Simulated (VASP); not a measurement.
# Sc12HF in VASP: single point with PBE+D3(BJ)

Aim: the single point of Sc12HF with PBE+D3(BJ).

Program: VASP 6.6.1. These are calculated values, not measurements. Logs are shortened: lines on timing, memory, paths and dates and some standing lists are left out, and cuts for length are marked.

## 1. The cell of the first run

The cell holds a slab with vacuum, 14 atoms: a = 6.620 Å, b = 6.620 Å, c = 19.276 Å, α = 90.00°, β = 90.00°, γ = 60.00°.

## 2. Single point, PBE+D3(BJ)

The input, INCAR:

```
  PREC = Accurate
  ENCUT = 520
  EDIFF = 1E-7
  ISMEAR = -1
  SIGMA = 0.05
  LREAL = False
  LASPH = True
  NELM = 60
  ALGO = Normal
  ISIF = 2
  LWAVE = False
  LCHARG = True
  GGA = PE
  IVDW = 12
  LELF = True
  LVHAR = True
  NBANDS = 83
```

The input, KPOINTS:

```
regular mesh
0
Gamma
  3 3 1
```

The input, POSCAR:

```
Sc12HF
1.0
    6.6200000000      0.0000000000      0.0000000000
    3.3100000000      5.7330880000      0.0000000000
    0.0000000000      0.0000000000     19.2761400000
Sc F H
12 1 1
Direct
    0.0000000000      0.0000000000      0.0518776062
    0.5000000000      0.0000000000      0.0518776062
    0.0000038374      0.4999923253      0.0518776062
    0.5000038374      0.4999923253      0.0518776062
   -0.1690489369      0.3329619221      0.1710041533
    0.3390203358      0.3269442227      0.1734735274
   -0.1712874362      0.8384661111      0.1778831239
    0.3355586399      0.8361636870      0.1767418166
    0.0093676538     -0.0260766972      0.2902707700
    0.5003058025      0.0135877907      0.2999666946
    0.0268369233      0.4825497184      0.2959461801
    0.4775680234      0.4961026239      0.2900684473
    0.8376990585      0.6224568679      0.3970141325
    1.3879798262      0.0488741844      0.2070590896
```

Potentials or basis: VASP PAW PBE potentials, release 64 (Sc_sv, F, H).

Started as:

```console
> cat potpaw_PBE.64/Sc_sv/POTCAR potpaw_PBE.64/F/POTCAR potpaw_PBE.64/H/POTCAR > POTCAR
> mpirun -np 1 vasp_std > vasp.out
```

OUTCAR:

```text
PREC = Accurate
   ENCUT = 520
   EDIFF = 1E-7
   ISMEAR = -1
   LREAL = False
   LASPH = True
   NELM = 60
   ISIF = 2
   GGA = PE
   IVDW = 12
 IVDW          = 12

 ion  position               nearest neighbor table
   1  0.000  0.000  0.052-   5 2.99   8 3.08   7 3.09   4 3.31   3 3.31   2 3.31   2 3.31   3 3.31
                             4 3.31
   2  0.500  0.000  0.052-   6 3.00   8 3.06   7 3.07   3 3.31   4 3.31   1 3.31   1 3.31   4 3.31
                             3 3.31
   3  0.000  0.500  0.052-   5 3.00   6 3.05   7 3.11   2 3.31   1 3.31   4 3.31   4 3.31   1 3.31
                             2 3.31
   4  0.500  0.500  0.052-   5 2.98   6 3.03   8 3.08   1 3.31   2 3.31   3 3.31   3 3.31   2 3.31
                             1 3.31
   5  0.831  0.333  0.171-   4 2.98   1 2.99   3 3.00  12 3.06   9 3.09  11 3.12   6 3.28   7 3.28
                             8 3.31   8 3.32   7 3.34   6 3.34
   6  0.339  0.327  0.173-  14 1.82  12 2.86  11 2.96   2 3.00   4 3.03  10 3.03   3 3.05   7 3.24
                             8 3.26   5 3.28   5 3.34   8 3.36   7 3.38
   7  0.829  0.838  0.178-   9 2.83  10 3.01  11 3.06   2 3.07   1 3.09   3 3.11   6 3.24   8 3.27
                             5 3.28   5 3.34   8 3.35   6 3.38
   8  0.336  0.836  0.177-  14 1.71   9 2.88  12 2.93   2 3.06  10 3.08   1 3.08   4 3.08   6 3.26
                             7 3.27   5 3.31   5 3.32   7 3.35   6 3.36
   9  0.009  0.974  0.290-   7 2.83   8 2.88   5 3.09  12 3.13  11 3.20  10 3.25  10 3.39  11 3.43

  10  0.500  0.014  0.300-  14 1.91   7 3.01   6 3.03   8 3.08  11 3.12  12 3.13   9 3.25   9 3.39

  11  0.027  0.483  0.296-  13 2.25   6 2.96  12 3.03   7 3.06  10 3.12   5 3.12   9 3.20   9 3.43

  12  0.478  0.496  0.290-   6 2.86   8 2.93  11 3.03   5 3.06  10 3.13   9 3.13
  13  0.838  0.622  0.397-  11 2.25
  14  0.388  0.049  0.207-   8 1.71   6 1.82  10 1.91

  LATTYP: Found a hexagonal cell.
 ALAT       =     6.6199998501
 C/A-ratio  =     2.9118036913

  Lattice vectors:

 A1 = (  -3.3100000000,  -5.7330880000,   0.0000000000)
 A2 = (   6.6200000000,   0.0000000000,   0.0000000000)
 A3 = (   0.0000000000,   0.0000000000,  19.2761400000)

Analysis of symmetry for initial positions (statically):
=====================================================================
 Subroutine PRICEL returns:
 Original cell was already a primitive cell.

 Routine SETGRP: Setting up the symmetry group for a
 hexagonal supercell.

 Subroutine GETGRP returns: Found  1 space group operations
 (whereof  1 operations were pure point group operations)
 out of a pool of 24 trial point group operations.

The static configuration has the point symmetry C_1 .

Analysis of symmetry for dynamics (positions and initial velocities):
=====================================================================
 Subroutine PRICEL returns:
 Original cell was already a primitive cell.

 Routine SETGRP: Setting up the symmetry group for a
 hexagonal supercell.

 Subroutine GETGRP returns: Found  1 space group operations
 (whereof  1 operations were pure point group operations)
 out of a pool of 24 trial point group operations.

The dynamic configuration has the point symmetry C_1 .

 Subroutine INISYM returns: Found  1 space group operations
 (whereof  1 operations are pure point group operations),
 and found     1 'primitive' translations

----------------------------------------------------------------------------------------

                                     Primitive cell

  volume of cell :     731.5882

  direct lattice vectors                    reciprocal lattice vectors
     6.620000000  0.000000000  0.000000000     0.151057402 -0.087213034  0.000000000
     3.310000000  5.733088000  0.000000000     0.000000000  0.174426068  0.000000000
     0.000000000  0.000000000 19.276140000     0.000000000  0.000000000  0.051877606

  length of vectors
     6.620000000  6.619999850 19.276140000     0.174426065  0.174426068  0.051877606

  position of ions in fractional coordinates (direct lattice)
     0.000000000  0.000000000  0.051877606
     0.500000000  0.000000000  0.051877606
     0.000003837  0.499992325  0.051877606
     0.500003837  0.499992325  0.051877606
[... 34 lines left out ...]
 generate k-points for:    3    3    1

 Generating k-lattice:

  Cartesian coordinates                     Fractional coordinates (reciprocal lattice)
     0.050352467 -0.029071011  0.000000000     0.333333333  0.000000000  0.000000000
     0.000000000  0.058142023  0.000000000     0.000000000  0.333333333  0.000000000
     0.000000000  0.000000000  0.051877606     0.000000000  0.000000000  1.000000000

  Length of vectors
     0.058142022  0.058142023  0.051877606

  Shift w.r.t. Gamma in fractional coordinates (k-lattice)
     0.000000000  0.000000000  0.000000000

 Subroutine IBZKPT returns following result:
 ===========================================

 Found      5 irreducible k-points:

 Following reciprocal coordinates:
            Coordinates               Weight
  0.000000  0.000000  0.000000      1.000000
  0.333333 -0.000000  0.000000      2.000000
  0.333333  0.333333  0.000000      2.000000
  0.000000  0.333333  0.000000      2.000000
 -0.333333  0.333333  0.000000      2.000000
   k-points           NKPTS =      5   k-points in BZ     NKDIM =      5   number of bands    NBANDS=     83
   number of dos      NEDOS =    301   number of ions     NIONS =     14
   total plane-waves  NPLWV = 360000
   dimension x,y,z NGX =    50 NGY =   50 NGZ =  144
   dimension x,y,z NGXF=   100 NGYF=  100 NGZF=  288
   ions per type =              12   1   1
   NGX,Y,Z   is equivalent  to a cutoff of  12.56, 12.56, 12.42 a.u.
   NGXF,Y,Z  is equivalent  to a cutoff of  25.11, 25.11, 24.84 a.u.
 SYSTEM =  unknown system
   PREC   = accura    normal or accurate (medium, high low for compatibility)
   ISTART =      0    job   : 0-new  1-cont  2-samecut
   ICHARG =      2    charge: 1-file 2-atom 10-const
   ISPIN  =      1    spin polarized calculation?
   LNONCOLLINEAR =      F non collinear calculations
   LSORBIT =      F    spin-orbit coupling
   LASPH  =      T    aspherical Exc in radial PAW
   ENCUT  =  520.0 eV  38.22 Ry    6.18 a.u.  12.31 12.31 35.84*2*pi/ulx,y,z
   NELM   =     60;   NELMIN=  2; NELMDL= -5     # of ELM steps
   EDIFF  = 0.1E-06   stopping-criterion for ELM
   LREAL  =      F    real-space projection
   EDIFFG = 0.1E-05   stopping-criterion for IOM
   NSW    =      0    number of steps for IOM
   IBRION =     -1    ionic relax: 0-MD 1-quasi-New 2-CG
   NFREE  =      0    steps in history (QN), initial steepest desc. (CG)
   ISIF   =      2    stress and relaxation
   ISYM   =      2    0-nonsym 1-usesym 2-fastsym
   POTIM  = 0.5000    time-step for ionic-motion
   TEBEG  =    0.0;   TEEND  =   0.0 temperature during run
   PSTRESS=    0.0 pullay stress
   NELECT =     140.0000    total number of electrons
   NUPDOWN=      -1.0000    fix difference up-down
   EMIN   =  10.00;   EMAX   =-10.00  energy-range for DOS
   EFERMI =   0.00;   METHOD = LEGACY
   ISMEAR =    -1;   SIGMA  =   0.05  broadening in eV -4-tet -1-fermi 0-gaus
   EFERMI_NEDOS =   21; number of points for ismear=-14 and -15
   IALGO  =     38    algorithm
   IMIX   =      4    mixing-type and parameters
     AMIX     =   0.40;   BMIX     =  1.00
     AMIX_MAG =   1.60;   BMIX_MAG =  1.00
  volume/ion in A,a.u.               =      52.26       352.64
  Fermi-wavevector in a.u.,A,eV,Ry     =   0.943399  1.782765 12.109201  0.890001
  Thomas-Fermi vector in A             =   2.071102
   LORBIT       =      0    0 simple, 1 ext, 2 COOP (PROOUT), +10 PAW based schemes
   GGA     = PE    functional components
   LHFCALC =     F    Hartree Fock is set to
   AEXX    =    0.0000 exact exchange contribution
   IVDW    =    12    specifies the selected vdW correction
   LEPSILON=     F    determine dielectric tensor
   LRPA    =     F    only Hartree local field effects (RPA)
 non-spin polarized calculation
  energy-cutoff  :      520.00
  volume of cell :      731.59
 maximum number of plane-waves:     19751
 NGX is ok and might be reduce to    50

 number of electron     140.0000006 magnetization

 Free energy of the ion-electron system (eV)
  ---------------------------------------------------
  ext. energy  EPLUGINS =         0.00000000
  ---------------------------------------------------
  free energy    TOTEN  =       -78.63544927 eV

  energy without entropy =      -78.47488528  energy(sigma->0) =      -78.55516727

 E-fermi :  -0.5999     XC(G=0):  -4.8864

 val. band max:       -0.6047013223   @ k =  -0.3333   0.3333   0.0000
 cond. band min:      -0.5529842815   @ k =   0.0000   0.3333   0.0000
 fundamental gap:      0.0517170408
 Fermi energy:        -0.5998591698

 k-point     1 :       0.0000    0.0000    0.0000
  band No.  band energies     occupation
      1     -50.3694      2.00000
      2     -50.3111      2.00000
      3     -50.2870      2.00000
      4     -50.2702      2.00000
      5     -50.2005      2.00000
      6     -50.1739      2.00000
[... 414 lines left out ...]
     81       0.1403      0.00000
     82       0.2778      0.00000
 [bands above 82 left out]

------------------------ aborting loop because EDIFF is reached ----------------------------------------

 Edisp (eV)   -3.59720

 E8    (eV) :    -1.7918

  FORCE on cell =-STRESS in cart. coord.  units (eV):
  Direction    XX          YY          ZZ          XY          YZ          ZX
  --------------------------------------------------------------------------------------
  -------------------------------------------------------------------------------------
  Total       0.55213     0.32307     6.54384     2.67614     0.35760     1.03066
  in kB       1.20917     0.70751    14.33100     5.86075     0.78315     2.25715
  external pressure =        5.42 kB  Pullay stress =        0.00 kB

 VOLUME and BASIS-vectors are now :
 -----------------------------------------------------------------------------
  energy-cutoff  :      520.00
  volume of cell :      731.59
      direct lattice vectors                 reciprocal lattice vectors
     6.620000000  0.000000000  0.000000000     0.151057402 -0.087213034  0.000000000
     3.310000000  5.733088000  0.000000000     0.000000000  0.174426068  0.000000000
     0.000000000  0.000000000 19.276140000     0.000000000  0.000000000  0.051877606

 POSITION                                       TOTAL-FORCE (eV/Angst)
 -----------------------------------------------------------------------------------
      0.00000      0.00000      1.00000         0.011066     -0.033893     -0.253022
      3.31000      0.00000      1.00000        -0.009204     -0.072182     -0.814882
      1.65500      2.86650      1.00000        -0.011553      0.057257     -0.291499
      4.96500      2.86650      1.00000         0.019020      0.042910     -0.383625
      6.60300      1.90890      3.29630        -0.074078     -0.068544      0.313967
      3.32650      1.87440      3.34390         0.098162      0.794099     -0.517061
      8.26140      4.80700      3.42890        -0.089562     -0.211128     -0.497227
      4.98910      4.79380      3.40690        -1.142902     -1.172702     -0.993974
      3.28570      5.58359      5.59530         0.038932      0.598525      0.856321
      3.35700      0.07790      5.78220        -0.069708     -0.833463      0.930600
      1.77490      2.76650      5.70470        -1.419711      0.903901      2.247177
      4.80360      2.84420      5.59140         1.001509     -0.142839      0.752384
      7.60590      3.56860      7.65290         0.339771     -0.214245     -2.045194
      2.73020      0.28020      3.99130         1.308258      0.352305      0.696035
 -----------------------------------------------------------------------------------
    total drift:                               -0.000231      0.000028      0.000162

  FREE ENERGIE OF THE ION-ELECTRON SYSTEM (eV)
  ---------------------------------------------------
  free  energy   TOTEN  =       -82.2326508840 eV

  energy  without entropy=      -82.0720868882  energy(sigma->0) =      -82.15236889
```

Run time: 21 min. Hardware: 1 thread of Intel Xeon Platinum 8259CL at 2.50GHz (Skylake/Cascade Lake), shared host; peak memory 0.8 GiB.

Results:

* Free energy: -82.2327 eV
* Largest force: 2.808 eV/Å
* Band gap on the k mesh: 0.05 eV (least direct gap 0.09 eV)
* Dispersion energy per atom: -0.257 eV

Forces on the atoms (eV/Å):
```
Sc   0.011 -0.034 -0.253
Sc  -0.009 -0.072 -0.815
Sc  -0.012  0.057 -0.291
Sc   0.019  0.043 -0.384
Sc  -0.074 -0.069  0.314
Sc   0.098  0.794 -0.517
Sc  -0.090 -0.211 -0.497
Sc  -1.143 -1.173 -0.994
Sc   0.039  0.599  0.856
Sc  -0.070 -0.833  0.931
Sc  -1.420  0.904  2.247
Sc   1.002 -0.143  0.752
F    0.340 -0.214 -2.045
H    1.308  0.352  0.696
```

Levels at points of the mesh, in eV from the valence-band top:
| k point | band 66 | band 67 | band 68 | band 69 | band 70 | band 71 | band 72 | band 73 | band 74 | band 75 |
| --- | --- | --- | --- | --- | --- | --- | --- | --- | --- | --- |
| (0.00, 0.00, 0.00) | -0.39 | -0.32 | -0.29 | -0.27 | -0.20 | 0.06 | 0.48 | 0.50 | 0.53 | 0.53 |

Caveat: there is no dipole correction, which matters where the two faces differ.
